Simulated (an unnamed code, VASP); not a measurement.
# ReRh: VASP beside the unnamed code

INCAR

```
SYSTEM = ReRh
PREC = Accurate ; ENCUT = 600
EDIFF = 1E-6 ; ISMEAR = 0
SIGMA = 0.1 ; LREAL = .FALSE.
LASPH = .TRUE. ; NELM = 60
ALGO = Fast ; ISIF = 3
LWAVE = .FALSE. ; LCHARG = .FALSE.
GGA = PE ; IBRION = 2
NSW = 100 ; EDIFFG = -0.01
```

Contents of KPOINTS:

```
Automatic mesh
0
G
  12 12 8
  0 0 0
```

POSCAR

```
ReRh
1.0
    5.2386182402      0.0000000000      0.0000000000
   -2.6193091201      4.5367764768      0.0000000000
    0.0000000000      0.0000000000      4.4478172069
Re Rh
3 3
Direct
    0.5000000000      0.0000000000      0.0000000000
    0.5000000000      0.5000000000      0.0000000000
    0.0000000000      0.5000000000      0.0000000000
    0.0000000000      0.0000000000      0.0000000000
    0.3333333333      0.6666666667      0.5000000000
    0.6666666667      0.3333333333      0.5000000000
```

Input for the unnamed code:

```yaml
crystal:
  lattice:
    - [5.2386182402, 0.0, 0.0]
    - [-2.6193091201, 4.5367764768, 0.0]
    - [0.0, 0.0, 4.4478172069]
  atoms:
    - { symbol: Re, position: [0.5, 0.0, 0.0] }
    - { symbol: Re, position: [0.5, 0.5, 0.0] }
    - { symbol: Re, position: [0.0, 0.5, 0.0] }
    - { symbol: Rh, position: [0.0, 0.0, 0.0] }
    - { symbol: Rh, position: [0.3333333333, 0.6666666667, 0.5] }
    - { symbol: Rh, position: [0.6666666667, 0.3333333333, 0.5] }
basis:
  ecutwfc: 420
kpoints:
  mp_grid: { grid: [12, 12, 8] }
hamiltonian:
  xc: pbe
scf:
  occupations: { method: gaussian, width: 0.1 }
output:
  forces: true
  stress: true
  eigenvalues: true
relax:
  adjacent_minimum: "off"
  f_tol: 0.01
  max_steps: 80
  cell: { stress_tol: 0.05 }
```

Alike in both runs: task relaxation of cell and atoms; functional PBE; k mesh 12 × 12 × 8; occupations gaussian, width 0.1 eV; no spin polarisation.

|  | VASP | unnamed code |
| --- | --- | --- |
| version | VASP 6.6.1 | unnamed code |
| potentials or method | VASP PAW PBE potentials, release 64 (Re, Rh_pv) | scalar-relativistic, plane waves, PAW |
| plane-wave cutoff (eV) | 600 | 420 |
| valence electrons in the cell | 66 | 96 |

```tsv
	VASP	unnamed code	unnamed code less VASP
gap on the k mesh at the Fermi level, each at its own relaxed structure (eV)	none	none	-
relaxed volume (Å³/atom)	17.63	17.64	+0.008
relaxed length of the cell vector where the two differ most in proportion (Å)	5.240	5.241	+0.0018
```

A gap of «none» marks a metal or a gap that the smearing closes. VASP's potentials hold 66 valence electrons a cell and the unnamed code's 96, so a difference there can come from the potentials and not from the codes.

Spin-orbit coupling is off throughout.

How long it took:

- unnamed code: 130 s of wall time on 1 thread of an Arm Neoverse V1, started by `dft run input.yaml --threads 1 --pin off --max-ram 2560MiB --backend cpu --events-out ev --progress --plain --runs-dir out`.

Each run was timed once on a shared host, so it is rough. The unnamed code's time covers its whole relaxation, of 4 steps. The unnamed code was a development build. These times show the scale of the cost.
